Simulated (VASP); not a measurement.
# Co (Pm-3m) in VASP: further runs

The runs below take Co through relaxation of cell and atoms, single point, with BLYP.

All numbers are computed with VASP 6.6.1; they aren't measurements. Logs are shortened: lines on timing, memory, paths and dates and some standing lists are left out, and cuts for length are marked.

### 1 The cell of the first run

Symmetry: Pm-3m, No. 221, cubic system. Conventional cell: a = 2.287 Å, b = 2.287 Å, c = 2.287 Å, α = 90.00°, β = 90.00°, γ = 90.00°. Co (site symmetry m-3m) has 6 Co at 2.29 Å within 3.0 Å.

### 2 Relaxation of cell and atoms, BLYP

Input file INCAR:

```
  PREC = Accurate
  ENCUT = 600
  EDIFF = 1E-6
  ISMEAR = -1
  SIGMA = 0.1
  LREAL = False
  LASPH = True
  NELM = 60
  ALGO = Normal
  ISIF = 3
  LWAVE = False
  LCHARG = False
  GGA = B5
  ALDAX = 1.0
  AGGAX = 1.0
  AGGAC = 1.0
  ALDAC = 0.0
  IBRION = 2
  NSW = 80
  EDIFFG = -0.01
```

Input file KPOINTS:

```
Automatic mesh
0
Gamma
  14 14 14
```

Input file POSCAR:

```
Co
1.0
    2.2868488050      0.0000000000      0.0000000000
    0.0000000000      2.2868488050      0.0000000000
    0.0000000000      0.0000000000      2.2868488050
Co
1
Direct
    0.0000000000      0.0000000000      0.0000000000
```

Potentials or basis: VASP PAW PBE potentials, release 64 (Co).

The run is started by

```sh
cat potpaw_PBE.64/Co/POTCAR > POTCAR
mpirun -np 1 vasp_std > vasp.out
```

OUTCAR:

```text
PREC = Accurate
   ENCUT = 600
   EDIFF = 1E-6
   ISMEAR = -1
   LREAL = False
   LASPH = True
   NELM = 60
   ISIF = 3
   GGA = B5
   IBRION = 2
   NSW = 80
   EDIFFG = -0.01

 ion  position               nearest neighbor table
   1  0.000  0.000  0.000-

  LATTYP: Found a simple cubic cell.
 ALAT       =     2.2868488050

  Lattice vectors:

 A1 = (   2.2868488050,   0.0000000000,   0.0000000000)
 A2 = (   0.0000000000,   2.2868488050,   0.0000000000)
 A3 = (   0.0000000000,   0.0000000000,   2.2868488050)

Analysis of symmetry for initial positions (statically):
=====================================================================
 Subroutine PRICEL returns:
 Original cell was already a primitive cell.

 Routine SETGRP: Setting up the symmetry group for a
 simple cubic supercell.

 Subroutine GETGRP returns: Found 48 space group operations
 (whereof 48 operations were pure point group operations)
 out of a pool of 48 trial point group operations.

The static configuration has the point symmetry O_h .

Analysis of symmetry for dynamics (positions and initial velocities):
=====================================================================
 Subroutine PRICEL returns:
 Original cell was already a primitive cell.

 Routine SETGRP: Setting up the symmetry group for a
 simple cubic supercell.

 Subroutine GETGRP returns: Found 48 space group operations
 (whereof 48 operations were pure point group operations)
 out of a pool of 48 trial point group operations.

The dynamic configuration has the point symmetry O_h .

 Subroutine INISYM returns: Found 48 space group operations
 (whereof 48 operations are pure point group operations),
 and found     1 'primitive' translations

----------------------------------------------------------------------------------------

                                     Primitive cell

  volume of cell :      11.9595

  direct lattice vectors                    reciprocal lattice vectors
     2.286848805  0.000000000  0.000000000     0.437282954  0.000000000  0.000000000
     0.000000000  2.286848805  0.000000000     0.000000000  0.437282954  0.000000000
     0.000000000  0.000000000  2.286848805     0.000000000  0.000000000  0.437282954

  length of vectors
     2.286848805  2.286848805  2.286848805     0.437282954  0.437282954  0.437282954

  position of ions in fractional coordinates (direct lattice)
     0.000000000  0.000000000  0.000000000

  ion indices of the primitive-cell ions
   primitive index   ion index
                 1           1

----------------------------------------------------------------------------------------

 KPOINTS: Automatic mesh

Automatic generation of k-mesh.
 Grid dimensions read from file:
 generate k-points for:   14   14   14

 Generating k-lattice:

  Cartesian coordinates                     Fractional coordinates (reciprocal lattice)
     0.031234497  0.000000000  0.000000000     0.071428571  0.000000000  0.000000000
     0.000000000  0.031234497  0.000000000     0.000000000  0.071428571  0.000000000
     0.000000000  0.000000000  0.031234497     0.000000000  0.000000000  0.071428571

  Length of vectors
     0.031234497  0.031234497  0.031234497

  Shift w.r.t. Gamma in fractional coordinates (k-lattice)
     0.000000000  0.000000000  0.000000000

 Subroutine IBZKPT returns following result:
 ===========================================

 Found    120 irreducible k-points:

 Following reciprocal coordinates:
            Coordinates               Weight
  0.000000  0.000000  0.000000      1.000000
  0.071429  0.000000  0.000000      6.000000
  0.142857  0.000000  0.000000      6.000000
  0.214286  0.000000  0.000000      6.000000
  0.285714  0.000000  0.000000      6.000000
  0.357143  0.000000  0.000000      6.000000
[... 16 lines left out ...]
  0.285714  0.214286  0.000000     24.000000
  0.357143  0.214286  0.000000     24.000000
 [... further k-points ...]
   k-points           NKPTS =    120   k-points in BZ     NKDIM =    120   number of bands    NBANDS=      8
   number of dos      NEDOS =    301   number of ions     NIONS =      1
   total plane-waves  NPLWV =   5832
   dimension x,y,z NGX =    18 NGY =   18 NGZ =   18
   dimension x,y,z NGXF=    36 NGYF=   36 NGZF=   36
   ions per type =               1
   NGX,Y,Z   is equivalent  to a cutoff of  13.09, 13.09, 13.09 a.u.
   NGXF,Y,Z  is equivalent  to a cutoff of  26.17, 26.17, 26.17 a.u.
 SYSTEM =  unknown system
   PREC   = accura    normal or accurate (medium, high low for compatibility)
   ISTART =      0    job   : 0-new  1-cont  2-samecut
   ICHARG =      2    charge: 1-file 2-atom 10-const
   ISPIN  =      1    spin polarized calculation?
   LNONCOLLINEAR =      F non collinear calculations
   LSORBIT =      F    spin-orbit coupling
   LASPH  =      T    aspherical Exc in radial PAW
   ENCUT  =  600.0 eV  44.10 Ry    6.64 a.u.   4.57  4.57  4.57*2*pi/ulx,y,z
   NELM   =     60;   NELMIN=  2; NELMDL= -5     # of ELM steps
   EDIFF  = 0.1E-05   stopping-criterion for ELM
   LREAL  =      F    real-space projection
   EDIFFG = -.1E-01   stopping-criterion for IOM
   NSW    =     80    number of steps for IOM
   IBRION =      2    ionic relax: 0-MD 1-quasi-New 2-CG
   NFREE  =      1    steps in history (QN), initial steepest desc. (CG)
   ISIF   =      3    stress and relaxation
   ISYM   =      2    0-nonsym 1-usesym 2-fastsym
   POTIM  = 0.5000    time-step for ionic-motion
   TEBEG  =    0.0;   TEEND  =   0.0 temperature during run
   PSTRESS=    0.0 pullay stress
   NELECT =       9.0000    total number of electrons
   NUPDOWN=      -1.0000    fix difference up-down
   EMIN   =  10.00;   EMAX   =-10.00  energy-range for DOS
   EFERMI =   0.00;   METHOD = LEGACY
   ISMEAR =    -1;   SIGMA  =   0.10  broadening in eV -4-tet -1-fermi 0-gaus
   EFERMI_NEDOS =   21; number of points for ismear=-14 and -15
   IALGO  =     38    algorithm
   IMIX   =      4    mixing-type and parameters
     AMIX     =   0.40;   BMIX     =  1.00
     AMIX_MAG =   1.60;   BMIX_MAG =  1.00
  volume/ion in A,a.u.               =      11.96        80.71
  Fermi-wavevector in a.u.,A,eV,Ry     =   1.489081  2.813954 30.169030  2.217361
  Thomas-Fermi vector in A             =   2.602034
   LORBIT       =      0    0 simple, 1 ext, 2 COOP (PROOUT), +10 PAW based schemes
   GGA     = B5    functional components
   LHFCALC =     F    Hartree Fock is set to
   AEXX    =    0.0000 exact exchange contribution
   IVDW    =     0    specifies the selected vdW correction
   LEPSILON=     F    determine dielectric tensor
   LRPA    =     F    only Hartree local field effects (RPA)
 conjugate gradient relaxation of ions
 non-spin polarized calculation
  energy-cutoff  :      600.00
  volume of cell :       11.96
 maximum number of plane-waves:       432
   NGX =  9   NGY =  9   NGZ =  9

--------------------------------------- Ionic step        1  -------------------------------------------

 number of electron       9.0000006 magnetization

 Free energy of the ion-electron system (eV)
  ---------------------------------------------------
  ext. energy  EPLUGINS =         0.00000000
  ---------------------------------------------------
  free energy    TOTEN  =        -5.24045861 eV

  energy without entropy =       -5.14845552  energy(sigma->0) =       -5.19445707

------------------------ aborting loop because EDIFF is reached ----------------------------------------

  FORCE on cell =-STRESS in cart. coord.  units (eV):
  Direction    XX          YY          ZZ          XY          YZ          ZX
  --------------------------------------------------------------------------------------
  -------------------------------------------------------------------------------------
  Total        0.5346069      0.5346069      0.5346069      0.0000000      0.0000000     -0.0000000
  in kB       71.6197514     71.6197514     71.6197514      0.0000000      0.0000000     -0.0000000
  external PRESSURE =      71.6197514 kB  Pullay stress =       0.0000000 kB
[... 55 lines left out ...]
  energy  without entropy=       -5.1421948110  energy(sigma->0) =       -5.19311712

--------------------------------------- Ionic step        3  -------------------------------------------

 number of electron       9.0000010 magnetization

 Free energy of the ion-electron system (eV)
  ---------------------------------------------------
  ext. energy  EPLUGINS =         0.00000000
  ---------------------------------------------------
  free energy    TOTEN  =        -5.25126198 eV

  energy without entropy =       -5.15399126  energy(sigma->0) =       -5.20262662

 E-fermi :   8.8090     XC(G=0): -11.8945

 val. band max:        8.8074620015   @ k =   0.2857   0.2143   0.0714
 cond. band min:       8.8144614174   @ k =   0.2143   0.1429   0.1429
 fundamental gap:      0.0069994159
 Fermi energy:         8.8090380943

 k-point     1 :       0.0000    0.0000    0.0000
  band No.  band energies     occupation
      1       1.0438      2.00000
      2       5.4361      2.00000
      3       5.4361      2.00000
      4       9.2503      0.02396
      5       9.2503      0.02396
      6       9.2503      0.02396
      7      28.5657      0.00000
      8      28.5657      0.00000
[... 243 lines left out ...]
 k-point    24 :       0.3571    0.2143    0.0000
  band No.  band energies     occupation
      1       4.9666      2.00000
      2       6.1440      2.00000
      3       7.0751      2.00000
      4       8.3142      1.98591
      5       8.8841      0.64136
      6       8.9465      0.40373
      7      16.7984      0.00000
      8      24.8249      0.00000

 [... further k-points ...]
[... 5 lines left out ...]
  --------------------------------------------------------------------------------------
  -------------------------------------------------------------------------------------
  Total       -0.0023784     -0.0023784     -0.0023784      0.0000000      0.0000000      0.0000000
  in kB       -0.3056808     -0.3056808     -0.3056808      0.0000000      0.0000000      0.0000000
  external PRESSURE =      -0.3056808 kB  Pullay stress =       0.0000000 kB
[... 16 lines left out ...]
  FREE ENERGIE OF THE ION-ELECTRON SYSTEM (eV)
  ---------------------------------------------------
  free  energy   TOTEN  =        -5.2512619809 eV

  energy  without entropy=       -5.1539912624  energy(sigma->0) =       -5.20262662

 reached required accuracy - stopping structural energy minimisation
```

Wall time 29 s (1 thread of Intel Xeon Platinum 8559C (Emerald Rapids), shared host); peak memory 0.13 GiB.

What came out:

- Free energy: -5.2513 eV
- Relaxed volume: 12.47 Å³/atom
- Relaxed cell: a = 2.319 Å, b = 2.319 Å, c = 2.319 Å, α = 90.00°, β = 90.00°, γ = 90.00°
- Space group after relaxing (to 0.05 Å): Pm-3m (No. 221)
- Energy gained by relaxing: 10.8 meV/atom
- Ionic steps: 3
- Pressure after relaxing: 0.0 GPa

The path:
| step | energy change (eV) | largest force (eV/Å) | pressure (GPa) | volume (Å³) |
| --- | --- | --- | --- | --- |
| 1 | 0.0000 | 0.0000 | 7.16 | 11.96 |
| 2 | -0.0036 | 0.0000 | -5.06 | 12.91 |
| 3 | -0.0108 | 0.0000 | -0.03 | 12.47 |

Final structure:
```yaml
crystal:
  lattice:
    - [2.31870, 0.00000, 0.00000]
    - [0.00000, 2.31870, 0.00000]
    - [0.00000, 0.00000, 2.31870]
  atoms:
    - { symbol: Co, position: [0.00000, 0.00000, 0.00000] }
```

Caveat: the PAW data sets were made with another functional, which shifts forces and pressure a little; the run has no spin polarisation.

### 3 Single point, BLYP

This run uses another cell than the first one, of 12.50 Å³/atom, 1.045 times its volume.

Input file INCAR:

```
AGGAC = 1.0
AGGAX = 1.0
ALDAC = 0.0
ALDAX = 1.0
ALGO = Normal
EDIFF = 1E-6
ENCUT = 520
GGA = B5
ISIF = 2
ISMEAR = -1
LASPH = True
LCHARG = False
LREAL = False
LWAVE = False
NBANDS = 10
NELM = 80
PREC = Accurate
SIGMA = 0.1
```

Input file KPOINTS:

```
k-points
0
Gamma
  22 22 22
```

Input file POSCAR:

```
Co
1.0
    2.3204972752      0.0000000000      0.0000000000
    0.0000000000      2.3204972752      0.0000000000
    0.0000000000      0.0000000000      2.3204972752
Co
1
Direct
    0.0000000000      0.0000000000      0.0000000000
```

Potentials or basis: VASP PAW PBE potentials, release 64 (Co).

The run is started by

```sh
cat potpaw_PBE.64/Co/POTCAR > POTCAR
mpirun -np 1 vasp_std > vasp.out
```

It took 27 s on 1 thread of Intel Xeon Platinum 8559C (Emerald Rapids), shared host; peak memory 0.15 GiB.

Results (log left out):

- Free energy: -5.2501 eV
- Pressure: -0.3 GPa

Levels at points of the mesh, in eV from the Fermi level:
| k point | band 1 | band 2 | band 3 | band 4 | band 5 | band 6 | band 7 | band 8 | band 9 | band 10 |
| --- | --- | --- | --- | --- | --- | --- | --- | --- | --- | --- |
| (0.00, 0.00, 0.00) | -7.75 | -3.36 | -3.36 | 0.44 | 0.44 | 0.44 | 19.73 | 19.73 | 19.73 | 23.89 |
| (0.50, 0.00, 0.00) | -3.67 | -2.86 | -0.79 | -0.79 | -0.75 | 0.55 | 4.59 | 24.21 | 26.97 | 27.21 |
| (0.50, 0.50, 0.00) | -4.05 | -2.46 | -0.54 | -0.54 | 1.30 | 5.54 | 5.54 | 12.11 | 12.35 | 31.03 |
| (0.50, 0.50, 0.50) | -3.00 | -3.00 | -3.00 | 1.37 | 1.37 | 12.29 | 12.29 | 12.29 | 13.94 | 17.75 |

Caveat: the PAW data sets were made with another functional, which shifts forces and pressure a little; the run has no spin polarisation. Spin polarisation is off, so any magnetic state and its effect on volume and gap are missing.

### 4 Single point, BLYP, collinear spin, ferromagnetic start (volume scaled by 0.88)

Input file INCAR:

```
SYSTEM = Co
PREC = Accurate
ENCUT = 520
EDIFF = 1E-7
ISMEAR = -1
SIGMA = 0.05
LREAL = .FALSE.
LASPH = .TRUE.
NELM = 150
ALGO = Normal
ISIF = 2
LWAVE = .FALSE.
LCHARG = .FALSE.
ISPIN = 2
MAGMOM = 1.89
LORBIT = 11
LMAXMIX = 4
GGA = B5
ALDAX = 1.0
AGGAX = 1.0
AGGAC = 1.0
ALDAC = 0.0
NBANDS = 14
```

Input file KPOINTS:

```
regular mesh
0
G
  15 15 15
  0 0 0
```

Input file POSCAR:

```
Co
1.0
    2.2781219990      0.0000000000      0.0000000000
    0.0000000000      2.2781219990      0.0000000000
    0.0000000000      0.0000000000      2.2781219990
Co
1
Direct
    0.0000000000      0.0000000000      0.0000000000
```

The run is started by

```sh
cat potpaw_PBE.64/Co/POTCAR > POTCAR
mpirun -np 1 vasp_std > vasp.out
```

Run time: 25 s. Hardware: 1 thread of Intel Xeon Platinum 8559C (Emerald Rapids), shared host; peak memory 0.14 GiB.

It converged, with:

```
Free energy                                           : -5.3880 eV
Pressure                                              : 18.7 GPa
Net moment                                            : 1.61 μB per cell
Site moments                                          : Co +1.61 μB
Valence electrons inside the program's atomic spheres : Co 8.34
```

Levels at points of the mesh, in eV from the Fermi level:
Spin up:
```
           k point  band 1  band 2  band 3  band 4  band 5  band 6  band 7  band 8  band 9  band 10
(0.00, 0.00, 0.00)   -8.44   -4.47   -4.47   -0.80   -0.80   -0.80   19.98   19.98   19.98    24.27
```
Spin down:
```tsv
k point	band 1	band 2	band 3	band 4	band 5	band 6	band 7	band 8
(0.00, 0.00, 0.00)	-8.30	-3.40	-3.40	1.21	1.21	1.21	20.31	20.31
```

Caveat: the cell differs from its parent crystal (volume scaled by 0.88); the PAW data sets were made with another functional, which shifts forces and pressure a little.

### 5 Overview

```csv
task,spin,cell,k mesh,cutoff (eV),smearing,gap on the mesh (eV),pressure (GPa)
relaxation of cell and atoms,off,"relaxed from a = 2.287 Å, 1 atom",14 × 14 × 14,600,fermi-dirac 0.1 eV,none,0.0
single point,off,"a = 2.320 Å, 1 atom",22 × 22 × 22,520,fermi-dirac 0.1 eV,none,-0.3
single point,"collinear, ferromagnetic start","a = 2.278 Å, 1 atom",15 × 15 × 15,520,fermi-dirac 0.05 eV,none,18.7
```

Alike in all rows: level BLYP; potentials or basis VASP PAW PBE potentials, release 64 (Co).

Caveats: the PAW data sets were made with another functional, which shifts forces and pressure a little.

Absolute energies hang on the potentials; compare differences alone.
